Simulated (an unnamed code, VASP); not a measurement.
One calculation of SiC, two programs

```
CELL_PARAMETERS angstrom
4.34800 0.00000 0.00000
0.00000 2.17400 -2.17400
0.00000 9.70398 9.70398
ATOMIC_POSITIONS crystal
Si 0.00000 0.00000 0.61608
Si 0.50000 0.50000 0.05600
Si 0.00000 0.00000 0.16801
Si 0.50000 0.50000 0.28003
Si 0.00000 0.00000 0.39204
Si 0.50000 0.50000 0.50406
C 0.75000 0.00000 0.28003
C 0.25000 0.50000 0.39204
C 0.75000 0.00000 0.50406
C 0.25000 0.50000 0.61608
C 0.75000 0.00000 0.05600
C 0.25000 0.50000 0.16801
```

Alike in both runs: task single point; functional r2SCAN; k mesh 6 × 9 × 3; occupations gaussian, width 0.05 eV; no spin polarisation.

|  | VASP | unnamed code |
| --- | --- | --- |
| version | VASP 6.6.1 | unnamed code |
| potentials or method | VASP PAW PBE potentials, release 64 (Si, C) | scalar-relativistic, plane waves, PAW |
| plane-wave cutoff (eV) | 520 | 500 |
| valence electrons in the cell | 48 | 48 |

```csv
,VASP,unnamed code,unnamed code less VASP
gap on the k mesh at the Fermi level (eV),0.48,0.50,+0.015
least direct gap on the mesh (eV),0.61,0.62,+0.014
pressure (GPa),-3.7,-3.7,+0.05
"traceless stress, the component that is largest in VASP (GPa)",-1.96,-1.96,-0.006
rms of the force components (eV/Å),1.085,1.085,+0.0004
```

VASP's potentials were made for PBE, not for r2SCAN. Atom by atom the forces differ by 0.005 eV/Å (rms over components). The functional is the same, so the differences come from potentials, cutoffs and numerics.

Time and hardware:

|  | VASP | unnamed code |
| --- | --- | --- |
| wall time | not given | 21 s |
| run on | 1 core | 2 threads |
| processor | AMD EPYC 9R45 (Zen 5) | virtual AMD Turin (Zen 5) |
| launch command | `mpirun -np 1 vasp_std > vasp.out` | `dft run input.yaml --threads 2 --pin off --max-ram 5120MiB --backend cpu --events-out ev --progress --plain --runs-dir out` |

Each run was timed once on a host shared with other jobs, which can slow it. A time includes anything else that the run computed. The unnamed code was a development build. These times show the scale of the cost.
